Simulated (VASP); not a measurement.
A run of VASP 6.6.1:

The input INCAR:

```
SYSTEM = K2NaTeAs2
PREC = Accurate ; ENCUT = 400
EDIFF = 1E-6 ; ISMEAR = 1
SIGMA = 0.15 ; LREAL = .False.
LASPH = .True. ; NELM = 120
ALGO = Normal ; ISIF = 2
LWAVE = .False. ; LCHARG = .True.
GGA = PE ; LELF = .True.
LVHAR = .True. ; NBANDS = 53
GGA_COMPAT = .False.
```

The input KPOINTS:

```
Automatic mesh
0
Gamma
  3 3 2
  0 0 0
```

File POSCAR:

```
K2NaTeAs2
1.0
    0.0000000000      0.0000002200      6.9909450000
    6.9785770000     -0.0000002200      0.0000000000
    3.4892887500      7.8784567800     -3.4954727500
Na As Te K
2 4 2 4
Direct
    0.2594623052      0.0024784925      0.0139159161
    0.7509502544     -0.0095763511     -0.0031335029
    0.6003628823      0.6258268468      0.2062950970
    0.3924874130      0.3901661144      0.7917512495
    0.8991211907      0.8220729764      0.7967914477
    0.0825582744      0.1719689296      0.2003189284
    0.7453360062      0.4958706708     -0.0031234613
    0.2581322836      0.5008632198     -0.0014322534
    0.8314303262      0.4216660190      0.6530503439
    0.1957066470      0.5874784990      0.3593703901
    0.6883111208      0.0584982332      0.3587666900
    0.3302128904      0.9160238134      0.6558652631
```

Potentials or basis: VASP PAW PBE potentials, release 64 (Na_pv, As, Te, K_sv).

Launch:

```bash
$ cat potpaw_PBE.64/Na_pv/POTCAR potpaw_PBE.64/As/POTCAR potpaw_PBE.64/Te/POTCAR potpaw_PBE.64/K_sv/POTCAR > POTCAR
$ mpirun -np 1 vasp_std > vasp.out
```

Hardware: 1 thread of Intel(R) Xeon(R) Processor (Emerald Rapids), with other jobs on the host.

Task: Estimate the wall time of this run.

Result: It took 3 min on 1 thread of Intel(R) Xeon(R) Processor (Emerald Rapids) (shared host), peak memory 0.44 GiB. Counts: scf iterations 16, k points 10.
